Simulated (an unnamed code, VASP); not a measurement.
One calculation of Pt, two programs

```
CELL_PARAMETERS angstrom
0.00000 1.94743 1.94743
1.94743 0.00000 1.94743
1.94743 1.94743 0.00000
ATOMIC_POSITIONS crystal
Pt 0.00000 0.00000 0.00000
```

Alike in both runs: functional LDA; k mesh 14 × 14 × 14; occupations fermi-dirac, width 0.1 eV; no spin polarisation.

The unnamed code relaxed the structure, and its values are those at the end. VASP's run is a single point on that final structure, the one shown.

|  | VASP | unnamed code |
| --- | --- | --- |
| version | VASP 6.6.1 | unnamed code |
| potentials or method | VASP PAW LDA potentials, release 64 (Pt), cutoff 520 eV | plane waves (420 eV) with PAW, scalar-relativistic |
| valence electrons in the cell | 10 | 18 |

```csv
,VASP,unnamed code,unnamed code less VASP
pressure (GPa),0.8,0.0,-0.76
```

LDA's correlation is that of Perdew and Zunger in VASP and of Perdew and Wang (1992) in the unnamed code. VASP's potentials hold 10 valence electrons a cell and the unnamed code's 18, so a difference there can come from the potentials and not from the codes.

Neither program's run includes spin-orbit coupling.
